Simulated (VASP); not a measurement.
Li2Se: single point with PBE

The system is Li2Se.

```xyz
3
Lattice="0.0000 2.9294 2.9294 2.9294 0.0000 2.9294 2.9294 2.9294 0.0000" Properties=species:S:1:pos:R:3 pbc="T T T"
Li    4.3941    4.3941    4.3941
Li    2.9294    2.9294    2.9294
Se    0.0000    0.0000    0.0000
```

```
Program             : VASP 6.6.1
Task                : single point
Functional          : PBE
Potentials or basis : VASP PAW PBE potentials, release 64 (Li_sv, Se)
Cutoff              : 750 eV
k mesh              : 8 × 8 × 8
Occupations         : gaussian, width 0.02 eV
Spin                : no spin polarisation
```

```json
{"Pressure": "0.0 GPa", "Band gap on the k mesh": "3.22 eV (least direct gap 3.38 eV)"}
```

Levels at points of the mesh, in eV from the valence-band top:
| k point | band 2 | band 3 | band 4 | band 5 | band 6 | band 7 | band 8 | band 9 | band 10 | band 11 |
| --- | --- | --- | --- | --- | --- | --- | --- | --- | --- | --- |
| (0.00, 0.00, 0.00) | -44.79 | -11.63 | 0.00 | 0.00 | 0.00 | 3.38 | 6.15 | 6.15 | 6.15 | 9.26 |
| (0.50, 0.00, 0.00) | -44.79 | -11.16 | -3.17 | -0.41 | -0.41 | 4.00 | 5.09 | 5.09 | 8.96 | 11.70 |
| (0.50, 0.50, 0.00) | -44.79 | -10.97 | -2.90 | -1.56 | -1.56 | 3.22 | 5.65 | 9.25 | 9.25 | 10.10 |

Wall time 29 s on 1 thread of Intel(R) Xeon(R) Platinum 8375C CPU @ 2.90GHz (Ice Lake), with other jobs on the host, peak memory 0.24 GiB.

A k mesh can miss the band edges.
